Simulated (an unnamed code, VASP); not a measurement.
**Two plane-wave programs on InSe2**

```
CELL_PARAMETERS angstrom
3.83262 0.00000 0.00000
0.00000 3.83262 0.00000
0.00000 0.00000 9.33914
ATOMIC_POSITIONS crystal
In 0.04144 0.50000 0.70513
In 0.54144 0.00000 0.29487
Se 0.03368 0.50000 0.36700
Se 0.53368 0.00000 0.63300
Se 0.90607 0.00000 0.99615
Se 0.40607 0.50000 0.00385
```

Change from the starting cell: mode 1 frozen in at -0.036 Å and mode 2 at -0.360 Å (largest displacements).

Alike in both runs: task single point; functional PBEsol; k mesh 10 × 10 × 4; occupations gaussian, width 0.15 eV; no spin polarisation.

|  | VASP | unnamed code |
| --- | --- | --- |
| version | VASP 6.6.1 | unnamed code |
| potentials or method | VASP PAW PBE potentials, release 64 (In_d, Se), cutoff 500 eV | scalar-relativistic, plane waves, PAW |
| valence electrons in the cell | 50 | 90 |

|  | VASP | unnamed code | unnamed code less VASP |
| --- | --- | --- | --- |
| gap on the k mesh at the Fermi level (eV) | none | none | - |
| pressure (GPa) | 0.3 | 0.2 | -0.10 |
| traceless stress, the component that is largest in VASP (GPa) | 0.38 | 0.36 | -0.024 |
| rms of the force components (eV/Å) | 0.086 | 0.087 | +0.0005 |

VASP's potentials were made for PBE, not for PBEsol, and the unnamed code warns of the same on its side. Atom by atom the forces differ by 0.001 eV/Å (rms over components). A gap of «none» marks a metal or a gap that the smearing closes. The functional is the same, so the differences come from potentials, cutoffs and numerics. VASP's potentials hold 50 valence electrons a cell and the unnamed code's 90, so a difference there can come from the potentials and not from the codes.

Cost of the runs:

- unnamed code: 31 s of wall time on 4 threads of an Arm Neoverse V2, started by `dft run input.yaml --threads 4 --pin off --max-ram 8192MiB --backend cpu --events-out ev --progress --plain --runs-dir out`.

Each run was timed once on a shared host, so it is rough. A run may also have computed things that aren't shown. The unnamed code was a development build.
